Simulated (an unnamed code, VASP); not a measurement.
GeCl5: VASP beside the unnamed code

The input INCAR:

```
ALGO = Normal ; EDIFF = 1E-6
EDIFFG = -0.04 ; ENCUT = 600
GGA = PE ; IBRION = 2
ISIF = 3 ; ISMEAR = 0
LASPH = True ; LCHARG = False
LREAL = False ; LWAVE = False
NELM = 60 ; NSW = 90
PREC = Accurate ; SIGMA = 0.1
```

File KPOINTS:

```
k-points
0
Gamma
  6 6 1
```

File POSCAR:

```
GeCl5
1.0
    3.6872367500      0.0000000000      0.0000000000
   -1.8436183800      3.1932407000      0.0000000000
    0.0000000000      0.0000000000     18.4505125400
Ge Cl
1 5
Direct
    0.0000000000      0.0000000000      0.0000000000
    0.6666666700      0.3333333300      0.1697627500
    0.0000000000      0.0000000000      0.3333671700
    0.6666666700      0.3333333300      0.5000000000
    0.0000000000      0.0000000000      0.6666328300
    0.6666666700      0.3333333300      0.8302372500
```

Input for the unnamed code:

```yaml
crystal:
  lattice:
    - [3.68723675, 0.0, 0.0]
    - [-1.84361838, 3.1932407, 0.0]
    - [0.0, 0.0, 18.45051254]
  atoms:
    - { symbol: Ge, position: [0.0, 0.0, 0.0] }
    - { symbol: Cl, position: [0.66666667, 0.33333333, 0.16976275] }
    - { symbol: Cl, position: [0.0, 0.0, 0.33336717] }
    - { symbol: Cl, position: [0.66666667, 0.33333333, 0.5] }
    - { symbol: Cl, position: [0.0, 0.0, 0.66663283] }
    - { symbol: Cl, position: [0.66666667, 0.33333333, 0.83023725] }
basis:
  ecutwfc: 420
kpoints:
  mp_grid: { grid: [6, 6, 1] }
hamiltonian:
  xc: pbe
scf:
  occupations: { method: gaussian, width: 0.1 }
  lower_state_search: "off"
output:
  forces: true
  stress: true
  eigenvalues: true
relax:
  adjacent_minimum: "off"
  f_tol: 0.04
  max_steps: 70
  cell: { stress_tol: 0.4 }
```

Change from the starting cell: species swapped into the Li5Mg type (P-6m2, No. 187).

Alike in both runs: task relaxation of cell and atoms; functional PBE; k mesh 6 × 6 × 1; occupations gaussian, width 0.1 eV; no spin polarisation.

```csv
,VASP,unnamed code
version,VASP 6.6.1,unnamed code
potentials or method,"VASP PAW PBE potentials, release 64 (Ge_d, Cl)","scalar-relativistic, plane waves, PAW"
plane-wave cutoff (eV),600,420
valence electrons in the cell,49,49
```

|  | VASP | unnamed code | unnamed code less VASP |
| --- | --- | --- | --- |
| gap on the k mesh at the Fermi level, each at its own relaxed structure (eV) | none | none | - |
| relaxed volume (Å³/atom) | 27.63 | 27.79 | +0.154 |
| relaxed length of the cell vector where the two differ most in proportion (Å) | 13.741 | 13.838 | +0.0968 |

A gap of «none» marks a metal or a gap that the smearing closes.

Noted on VASP's run: the volume moved by over 15 %.

Time and hardware:

|  | VASP | unnamed code |
| --- | --- | --- |
| wall time | not given | 116 s |
| run on | 1 core | 1 thread |
| processor | Intel Xeon 6975P-C (Granite Rapids) | Intel Xeon at 2.5 GHz (Skylake/Cascade Lake) |
| launch command | `mpirun -np 1 vasp_std > vasp.out` | `dft run input.yaml --threads 1 --pin off --max-ram 2560MiB --backend cpu --events-out ev --progress --plain --runs-dir out` |

Each time is that of a single run on a shared host, so it is rough. The unnamed code's time covers its whole relaxation, of 11 steps. The unnamed code was a development build. These times show the scale of the cost.
